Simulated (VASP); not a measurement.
# Zr (P6_3/mmc) in VASP: notebook

The runs below take Zr through single point, relaxation of cell and atoms, with PBE.

All numbers are computed with VASP 6.6.1; they aren't measurements. Logs are shortened: lines on timing, memory, paths and dates and some standing lists are left out, and cuts for length are marked.

### Step 1. The cell of the first run

The structure is hexagonal, space group P6_3/mmc (No. 194). Conventional cell: a = 3.239 Å, b = 3.239 Å, c = 5.155 Å, α = 90.00°, β = 90.00°, γ = 120.00°. Zr (site symmetry -6m2) has 12 Zr at 3.18 to 3.24 Å within 4.2 Å.

### Step 2. Single point, PBE

Contents of INCAR:

```
SYSTEM = Zr
PREC = Accurate ; ENCUT = 500
EDIFF = 1E-6 ; ISMEAR = -1
SIGMA = 0.05 ; LREAL = .False.
LASPH = .True. ; NELM = 120
ALGO = Normal ; ISIF = 2
LWAVE = .False. ; LCHARG = .False.
GGA = PE ; NBANDS = 19
GGA_COMPAT = .False.
```

Contents of KPOINTS:

```
regular mesh
0
Gamma
  7 7 4
  0 0 0
```

Contents of POSCAR:

```
Zr
1.0
    3.2389700187      0.0000000000      0.0000000000
   -1.6194850094      2.8050303183      0.0000000000
    0.0000000000      0.0000000000      5.1549030029
Zr
2
Direct
    0.3333333333      0.6666666667      0.2500000000
    0.6666666667      0.3333333333      0.7500000000
```

Potentials or basis: VASP PAW PBE potentials, release 64 (Zr_sv).

The run is started by

```sh
cat potpaw_PBE.64/Zr_sv/POTCAR > POTCAR
mpirun -np 1 vasp_std > vasp.out
```

OUTCAR:

```text
SYSTEM = Zr
   PREC = Accurate
   ENCUT = 500
   EDIFF = 1E-6
   ISMEAR = -1
   LREAL = .False.
   LASPH = .True.
   NELM = 120
   ISIF = 2
   GGA = PE

 ion  position               nearest neighbor table
   1  0.333  0.667  0.250-   2 3.18   2 3.18   2 3.18   2 3.18   2 3.18   2 3.18
   2  0.667  0.333  0.750-   1 3.18   1 3.18   1 3.18   1 3.18   1 3.18   1 3.18

  LATTYP: Found a hexagonal cell.
 ALAT       =     3.2389700187
 C/A-ratio  =     1.5915253840

  Lattice vectors:

 A1 = (   3.2389700187,   0.0000000000,   0.0000000000)
 A2 = (  -1.6194850094,   2.8050303183,   0.0000000000)
 A3 = (   0.0000000000,   0.0000000000,   5.1549030029)

Analysis of symmetry for initial positions (statically):
=====================================================================
 Subroutine PRICEL returns:
 Original cell was already a primitive cell.

 Routine SETGRP: Setting up the symmetry group for a
 hexagonal supercell.

 Subroutine GETGRP returns: Found 24 space group operations
 (whereof 12 operations were pure point group operations)
 out of a pool of 24 trial point group operations.

The static configuration has the point symmetry D_3d.
 The point group associated with its full space group is D_6h.

Analysis of symmetry for dynamics (positions and initial velocities):
=====================================================================
 Subroutine PRICEL returns:
 Original cell was already a primitive cell.

 Routine SETGRP: Setting up the symmetry group for a
 hexagonal supercell.

 Subroutine GETGRP returns: Found 24 space group operations
 (whereof 12 operations were pure point group operations)
 out of a pool of 24 trial point group operations.

The dynamic configuration has the point symmetry D_3d.
 The point group associated with its full space group is D_6h.

 Subroutine INISYM returns: Found 24 space group operations
 (whereof 12 operations are pure point group operations),
 and found     1 'primitive' translations

----------------------------------------------------------------------------------------

                                     Primitive cell

  volume of cell :      46.8344

  direct lattice vectors                    reciprocal lattice vectors
     3.238970019  0.000000000  0.000000000     0.308740122  0.178251193  0.000000000
    -1.619485009  2.805030318  0.000000000     0.000000000  0.356502386  0.000000000
     0.000000000  0.000000000  5.154903003     0.000000000  0.000000000  0.193990071

  length of vectors
     3.238970019  3.238970019  5.154903003     0.356502386  0.356502386  0.193990071

  position of ions in fractional coordinates (direct lattice)
     0.333333333  0.666666667  0.250000000
     0.666666667  0.333333333  0.750000000

  ion indices of the primitive-cell ions
   primitive index   ion index
                 1           1
                 2           2

----------------------------------------------------------------------------------------

 KPOINTS: regular mesh

Automatic generation of k-mesh.
 Grid dimensions read from file:
 generate k-points for:    7    7    4

 Generating k-lattice:

  Cartesian coordinates                     Fractional coordinates (reciprocal lattice)
     0.044105732  0.025464456  0.000000000     0.142857143  0.000000000  0.000000000
     0.000000000  0.050928912  0.000000000     0.000000000  0.142857143  0.000000000
     0.000000000  0.000000000  0.048497518     0.000000000  0.000000000  0.250000000

  Length of vectors
     0.050928912  0.050928912  0.048497518

  Shift w.r.t. Gamma in fractional coordinates (k-lattice)
     0.000000000  0.000000000  0.000000000

 Subroutine IBZKPT returns following result:
 ===========================================

 Found     24 irreducible k-points:

 Following reciprocal coordinates:
            Coordinates               Weight
  0.000000  0.000000  0.000000      1.000000
  0.142857  0.000000  0.000000      6.000000
  0.285714  0.000000  0.000000      6.000000
  0.428571  0.000000  0.000000      6.000000
  0.142857  0.142857  0.000000      6.000000
  0.285714  0.142857  0.000000     12.000000
[... 16 lines left out ...]
  0.428571  0.142857  0.500000      6.000000
  0.285714  0.285714  0.500000      6.000000
   k-points           NKPTS =     24   k-points in BZ     NKDIM =     24   number of bands    NBANDS=     19
   number of dos      NEDOS =    301   number of ions     NIONS =      2
   total plane-waves  NPLWV =  23040
   dimension x,y,z NGX =    24 NGY =   24 NGZ =   40
   dimension x,y,z NGXF=    48 NGYF=   48 NGZF=   80
   ions per type =               2
   NGX,Y,Z   is equivalent  to a cutoff of  12.32, 12.32, 12.90 a.u.
   NGXF,Y,Z  is equivalent  to a cutoff of  24.64, 24.64, 25.80 a.u.
 SYSTEM =  Zr
   PREC   = accura    normal or accurate (medium, high low for compatibility)
   ISTART =      0    job   : 0-new  1-cont  2-samecut
   ICHARG =      2    charge: 1-file 2-atom 10-const
   ISPIN  =      1    spin polarized calculation?
   LNONCOLLINEAR =      F non collinear calculations
   LSORBIT =      F    spin-orbit coupling
   LASPH  =      T    aspherical Exc in radial PAW
   ENCUT  =  500.0 eV  36.75 Ry    6.06 a.u.   5.91  5.91  9.40*2*pi/ulx,y,z
   NELM   =    120;   NELMIN=  2; NELMDL= -5     # of ELM steps
   EDIFF  = 0.1E-05   stopping-criterion for ELM
   LREAL  =      F    real-space projection
   EDIFFG = 0.1E-04   stopping-criterion for IOM
   NSW    =      0    number of steps for IOM
   IBRION =     -1    ionic relax: 0-MD 1-quasi-New 2-CG
   NFREE  =      0    steps in history (QN), initial steepest desc. (CG)
   ISIF   =      2    stress and relaxation
   ISYM   =      2    0-nonsym 1-usesym 2-fastsym
   POTIM  = 0.5000    time-step for ionic-motion
   TEBEG  =    0.0;   TEEND  =   0.0 temperature during run
   PSTRESS=    0.0 pullay stress
   NELECT =      24.0000    total number of electrons
   NUPDOWN=      -1.0000    fix difference up-down
   EMIN   =  10.00;   EMAX   =-10.00  energy-range for DOS
   EFERMI =   0.00;   METHOD = LEGACY
   ISMEAR =    -1;   SIGMA  =   0.05  broadening in eV -4-tet -1-fermi 0-gaus
   EFERMI_NEDOS =   21; number of points for ismear=-14 and -15
   IALGO  =     38    algorithm
   IMIX   =      4    mixing-type and parameters
     AMIX     =   0.40;   BMIX     =  1.00
     AMIX_MAG =   1.60;   BMIX_MAG =  1.00
  volume/ion in A,a.u.               =      23.42       158.03
  Fermi-wavevector in a.u.,A,eV,Ry     =   1.310057  2.475649 23.350996  1.716250
  Thomas-Fermi vector in A             =   2.440614
   LORBIT       =      0    0 simple, 1 ext, 2 COOP (PROOUT), +10 PAW based schemes
   GGA     = PE    functional components
   LHFCALC =     F    Hartree Fock is set to
   AEXX    =    0.0000 exact exchange contribution
   IVDW    =     0    specifies the selected vdW correction
   LEPSILON=     F    determine dielectric tensor
   LRPA    =     F    only Hartree local field effects (RPA)
 non-spin polarized calculation
  energy-cutoff  :      500.00
  volume of cell :       46.83
 maximum number of plane-waves:      1199
 NGX is ok and might be reduce to    24

 number of electron      24.0000000 magnetization

 Free energy of the ion-electron system (eV)
  ---------------------------------------------------
  ext. energy  EPLUGINS =         0.00000000
  ---------------------------------------------------
  free energy    TOTEN  =       -17.04486953 eV

  energy without entropy =      -17.02351932  energy(sigma->0) =      -17.03419442

 E-fermi :   8.9984     XC(G=0): -11.0551

 val. band max:        8.9797236752   @ k =   0.0000   0.0000   0.5000
 cond. band min:       9.0027270048   @ k =   0.2857   0.2857   0.2500
 fundamental gap:      0.0230033296
 Fermi energy:         8.9984423826

 k-point     1 :       0.0000    0.0000    0.0000
  band No.  band energies     occupation
      1     -39.9177      2.00000
      2     -39.7665      2.00000
      3     -18.4312      2.00000
      4     -17.5774      2.00000
      5     -17.5774      2.00000
      6     -17.4421      2.00000
[... 11 lines left out ...]
     18      11.0523      0.00000
     19      13.3343      0.00000

 k-point     2 :       0.1429    0.0000    0.0000
  band No.  band energies     occupation
      1     -39.8959      2.00000
      2     -39.7579      2.00000
      3     -18.3714      2.00000
      4     -17.7059      2.00000
      5     -17.6190      2.00000
      6     -17.5697      2.00000
[... 11 lines left out ...]
     18      10.9650      0.00000
     19      13.6351      0.00000

 k-point     3 :       0.2857    0.0000    0.0000
  band No.  band energies     occupation
      1     -39.8436      2.00000
      2     -39.7414      2.00000
      3     -18.2160      2.00000
      4     -17.9939      2.00000
      5     -17.8479      2.00000
      6     -17.7062      2.00000
[... 11 lines left out ...]
     18      12.2692      0.00000
     19      14.0157      0.00000

 k-point     4 :       0.4286    0.0000    0.0000
  band No.  band energies     occupation
      1     -39.7941      2.00000
      2     -39.7352      2.00000
      3     -18.2223      2.00000
      4     -18.0567      2.00000
      5     -18.0429      2.00000
      6     -17.7721      2.00000
[... 11 lines left out ...]
     18      13.8507      0.00000
     19      14.1783      0.00000

 k-point     5 :       0.1429    0.1429    0.0000
  band No.  band energies     occupation
      1     -39.8587      2.00000
      2     -39.7454      2.00000
      3     -18.2633      2.00000
      4     -17.8648      2.00000
      5     -17.8281      2.00000
      6     -17.6462      2.00000
[... 11 lines left out ...]
     18      12.1069      0.00000
     19      13.7854      0.00000
[... 334 lines left out ...]
      2     -39.8024      2.00000
      3     -18.0650      2.00000
      4     -18.0650      2.00000
      5     -17.6745      2.00000
      6     -17.6745      2.00000
[... 11 lines left out ...]
     18      12.7471      0.00000
     19      13.3642      0.00000

 k-point    22 :       0.2857    0.1429    0.5000
  band No.  band energies     occupation
      1     -39.7709      2.00000
      2     -39.7709      2.00000
      3     -18.2146      2.00000
      4     -18.2146      2.00000
      5     -17.7626      2.00000
      6     -17.7626      2.00000
[... 11 lines left out ...]
     18      13.5804      0.00000
     19      14.0859      0.00000

 k-point    23 :       0.4286    0.1429    0.5000
  band No.  band energies     occupation
      1     -39.7569      2.00000
      2     -39.7569      2.00000
      3     -18.2891      2.00000
      4     -18.2891      2.00000
      5     -17.8040      2.00000
      6     -17.8040      2.00000
[... 11 lines left out ...]
     18      13.5728      0.00000
     19      15.2199      0.00000

 k-point    24 :       0.2857    0.2857    0.5000
  band No.  band energies     occupation
      1     -39.7534      2.00000
      2     -39.7534      2.00000
      3     -18.2207      2.00000
      4     -18.2207      2.00000
      5     -17.9221      2.00000
      6     -17.9221      2.00000
[... 11 lines left out ...]
     18      13.4969      0.00000
     19      16.0990      0.00000

------------------------ aborting loop because EDIFF is reached ----------------------------------------

  FORCE on cell =-STRESS in cart. coord.  units (eV):
  Direction    XX          YY          ZZ          XY          YZ          ZX
  --------------------------------------------------------------------------------------
  -------------------------------------------------------------------------------------
  Total        0.0098021      0.0098021      0.0047814     -0.0000000      0.0000000      0.0000000
  in kB        0.3353231      0.3353231      0.1635684     -0.0000000      0.0000000      0.0000000
  external PRESSURE =       0.2780715 kB  Pullay stress =       0.0000000 kB

 VOLUME and BASIS-vectors are now :
 -----------------------------------------------------------------------------
  energy-cutoff  :      500.00
  volume of cell :       46.83
      direct lattice vectors                 reciprocal lattice vectors
     3.238970019  0.000000000  0.000000000     0.308740122  0.178251193  0.000000000
    -1.619485009  2.805030318  0.000000000     0.000000000  0.356502386  0.000000000
     0.000000000  0.000000000  5.154903003     0.000000000  0.000000000  0.193990071

 POSITION                                       TOTAL-FORCE (eV/Angst)
 -----------------------------------------------------------------------------------
     -0.00000      1.87002      1.28873        -0.000000      0.000000      0.000000
      1.61949      0.93501      3.86618         0.000000     -0.000000      0.000000
 -----------------------------------------------------------------------------------
    total drift:                               -0.000000      0.000000     -0.000000

  FREE ENERGIE OF THE ION-ELECTRON SYSTEM (eV)
  ---------------------------------------------------
  free  energy   TOTEN  =       -17.0448695275 eV

  energy  without entropy=      -17.0235193155  energy(sigma->0) =      -17.03419442
```

Wall time 29 s (1 thread of Intel Xeon (Emerald Rapids), shared host); peak memory 0.16 GiB.

Results:

```yaml
Free_energy: -17.0449 eV
Pressure: 0.0 GPa
Band_gap_on_the_k_mesh: zero (bands 12 and 13 overlap by 0.93 eV)
```

### Step 3. Single point, PBE

Contents of INCAR:

```
PREC = Accurate
ENCUT = 500
EDIFF = 1E-6
ISMEAR = -1
SIGMA = 0.05
LREAL = F
LASPH = T
NELM = 120
ALGO = Normal
ISIF = 2
LWAVE = F
LCHARG = F
GGA = PE
NBANDS = 19
GGA_COMPAT = F
```

Contents of KPOINTS:

```
Automatic mesh
0
Gamma
  7 7 4
```

POSCAR is that of step 2.

Potentials or basis: VASP PAW PBE potentials, release 64 (Zr_sv).

The run is started by

```sh
cat potpaw_PBE.64/Zr_sv/POTCAR > POTCAR
mpirun -np 1 vasp_std > vasp.out
```

Run time: 24 s. Hardware: 1 thread of Intel Xeon 8481C, shared host; peak memory 0.16 GiB.

The run converged. Its results:

```yaml
Free_energy: -17.0449 eV
Pressure: 0.0 GPa
Band_gap_on_the_k_mesh: zero (bands 12 and 13 overlap by 0.93 eV)
```

Levels at points of the mesh, in eV from the Fermi level:
```
           k point  band 9  band 10  band 11  band 12  band 13  band 14  band 15  band 16
(0.00, 0.00, 0.00)   -5.72    -3.08     0.79     0.79     0.95     1.09     1.48     1.48
(0.00, 0.00, 0.50)   -4.01    -4.01    -0.02    -0.02     0.70     0.70     0.70     0.70
```

### Step 4. Relaxation of cell and atoms, PBE

This run uses another cell than the first one, of 23.28 Å³/atom.

Contents of INCAR:

```
SYSTEM = Zr
PREC = Accurate
ENCUT = 500
EDIFF = 1E-7
ISMEAR = -1
SIGMA = 0.05
LREAL = .False.
LASPH = .True.
NELM = 120
ALGO = Normal
ISIF = 3
LWAVE = .False.
LCHARG = .False.
GGA = PE
IBRION = 2
NSW = 60
EDIFFG = -0.01
GGA_COMPAT = .False.
NELMIN = 4
```

Contents of KPOINTS:

```
regular mesh
0
Gamma
  7 7 4
  0 0 0
```

Contents of POSCAR:

```
Zr
1.0
    3.2320000000      0.0000000000      0.0000000000
   -1.6160000000      2.7989941000      0.0000000000
    0.0000000000      0.0000000000      5.1470000000
Zr
2
Direct
    0.3333333333      0.6666666667      0.2500000000
    0.6666666667      0.3333333333      0.7500000000
```

The run is started by

```sh
cat potpaw_PBE.64/Zr_sv/POTCAR > POTCAR
mpirun -np 1 vasp_std > vasp.out
```

Run time: 36 s. Hardware: 1 thread of Intel Xeon 8481C, shared host; peak memory 0.16 GiB.

Results (log left out):

```
Free energy                           : -17.0448 eV
Relaxed volume                        : 23.42 Å³/atom
Relaxed cell                          : a = 3.239 Å, b = 3.239 Å, c = 5.157 Å, α = 90.00°, β = 90.00°, γ = 120.00°
Space group after relaxing (to 0.1 Å) : P6_3/mmc (No. 194)
Energy gained by relaxing             : 0.3 meV/atom
Ionic steps                           : 3
Pressure after relaxing               : 0.0 GPa
Band gap on the k mesh                : zero (bands 12 and 13 overlap by 0.93 eV)
```

Step by step:
```csv
step,energy change (eV),largest force (eV/Å),pressure (GPa),volume (Å³)
1,0.0000,0.0000,0.58,46.56
2,0.0000,0.0000,-0.55,47.13
3,-0.0005,0.0000,0.00,46.85
```

Final structure:
```yaml
crystal:
  lattice:
    - [3.23889, 0.00000, 0.00000]
    - [-1.61944, 2.80496, 0.00000]
    - [0.00000, 0.00000, 5.15680]
  atoms:
    - { symbol: Zr, position: [0.33333, 0.66667, 0.25000] }
    - { symbol: Zr, position: [0.66667, 0.33333, 0.75000] }
```

Levels at points of the mesh, in eV from the Fermi level:
| k point | band 8 | band 9 | band 10 | band 11 | band 12 | band 13 | band 14 | band 15 | band 16 |
| --- | --- | --- | --- | --- | --- | --- | --- | --- | --- |
| (0.00, 0.00, 0.00) | -26.44 | -5.72 | -3.08 | 0.79 | 0.79 | 0.95 | 1.08 | 1.48 | 1.48 |
| (0.00, 0.00, 0.50) | -26.51 | -4.01 | -4.01 | -0.02 | -0.02 | 0.70 | 0.70 | 0.70 | 0.70 |

PBE usually gives volumes a little too large and moduli too small. Zero-point motion and thermal expansion aren't in these numbers.

The gap in the log of VASP goes by the Fermi energy; the results here count the filled bands.